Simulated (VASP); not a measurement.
Here is a VASP 6.6.1 calculation.

File INCAR:

```
SYSTEM = Ge
ALGO = Normal
EDIFF = 1E-6
EDIFFG = -0.002
ENCUT = 600
GGA = PS
IBRION = 2
ISIF = 3
ISMEAR = -1
LASPH = .True.
LCHARG = .False.
LREAL = .False.
LWAVE = .False.
NELM = 60
NSW = 100
PREC = Accurate
PSTRESS = 70.0
SIGMA = 0.05
```

Contents of KPOINTS:

```
k-points
0
Gamma
  14 14 14
  0 0 0
```

The input POSCAR:

```
Ge
1.0
    0.0000000000      2.8379546729      2.8379546729
    2.8379546729      0.0000000000      2.8379546729
    2.8379546729      2.8379546729      0.0000000000
Ge
2
Direct
    0.5000000000      0.5000000000      0.5000000000
    0.7500000000      0.7500000000      0.7500000000
```

Potentials or basis: VASP PAW PBE potentials, release 64 (Ge_d).

The run is started by

```sh
$ cat potpaw_PBE.64/Ge_d/POTCAR > POTCAR
$ mpirun -np 1 vasp_std > vasp.out
```

Question: Predict the band gap on the k mesh.

Answer: 0.37 eV (least direct gap 0.71 eV).

Question: Estimate the relaxed cell.

Answer: a = 3.900 Å, b = 3.900 Å, c = 3.900 Å, α = 60.00°, β = 60.00°, γ = 60.00°.

Question: Estimate the space group after relaxing (to 0.1 Å).

Answer: Fd-3m (No. 227).

Final structure:
```
CELL_PARAMETERS angstrom
0.00000 2.75805 2.75805
2.75805 0.00000 2.75805
2.75805 2.75805 0.00000
ATOMIC_POSITIONS crystal
Ge 0.50000 0.50000 0.50000
Ge 0.75000 0.75000 0.75000
```

Caveat: the cell is relaxed towards a set pressure, so the run minimises the enthalpy, not the energy. A k mesh can miss the band edges.

Cost: the PBEsol cell relaxation behind this (2 atoms in its input) took 2.2 min of wall time on one MPI rank of Intel Xeon Platinum 8559C (Emerald Rapids). The host was shared with other jobs, which can slow a run.
